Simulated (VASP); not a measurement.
**BP: elastic constants with LDA**

Crystal: BP.

```xyz
2
Lattice="0.0000 2.3085 2.3085 2.3085 0.0000 2.3085 2.3085 2.3085 0.0000" Properties=species:S:1:pos:R:3 pbc="T T T"
B     0.0000    0.0000    0.0000
P     1.1542    1.1542    1.1542
```

```
Program                   : VASP 6.6.1
Task                      : elastic constants
Functional                : LDA
Potentials or basis       : VASP PAW LDA potentials, release 64 (B, P)
Cutoff                    : 600 eV
k mesh                    : 10 × 10 × 10
Occupations               : gaussian, width 0.01 eV
Spin                      : no spin polarisation
Dipole correction         : no
Ions in elastic constants : relaxed
Further INCAR settings    : ALGO = Normal; EDIFF = 1e-08; NBANDS = 11; IBRION = 6; POTIM = 0.015; NSW = 1; ISIF = 3
```

```json
{
 "Elastic constants C11, C12, C44": "296, 41, 165 GPa",
 "Voigt bulk modulus": "126 GPa",
 "Highest phonon frequency at Γ, LO-TO splitting left out": "753 cm⁻¹"
}
```

Phonon frequencies in cm⁻¹ (negative: imaginary):
```tsv
q point	frequencies
(0.000, 0.000, 0.000)	0 0 0 753 753 753
```

Elastic tensor in Voigt notation (GPa, in the Cartesian axes of the cell as first typed):
```
296  41  41   0   0   0
 41 296  41   0   0   0
 41  41 296   0   0   0
  0   0   0 165   0   0
  0   0   0   0 165   0
  0   0   0   0   0 165
```

Clamped-ion elastic tensor (GPa):
```
296  41  41   0   0   0
 41 296  41   0   0   0
 41  41 296   0   0   0
  0   0   0 174   0   0
  0   0   0   0 174   0
  0   0   0   0   0 174
```

Wall time 7.9 min on 1 thread of Intel(R) Xeon(R) Platinum 8488C (Sapphire Rapids) (shared host), peak memory 0.27 GiB.

On the elastic constants: the cell is under a tension of 12.6 GPa (a pressure of −12.6 GPa), the mean of the first three numbers on OUTCAR's first "in kB" line. With IBRION = 6, VASP's tables follow a convention in which the nine constants of the upper-left block (C11, C12, …, C33) lack the cell's pressure, while stability, moduli and sound speeds follow from the slopes of stress against strain, which include it. So 12.6 GPa was taken from those nine, and the others, such as C44, are unchanged. That makes C11 296 GPa in place of 309, and the Voigt bulk modulus 126 GPa in place of 138.

Caveat: the cell is under stress, which shifts elastic constants.
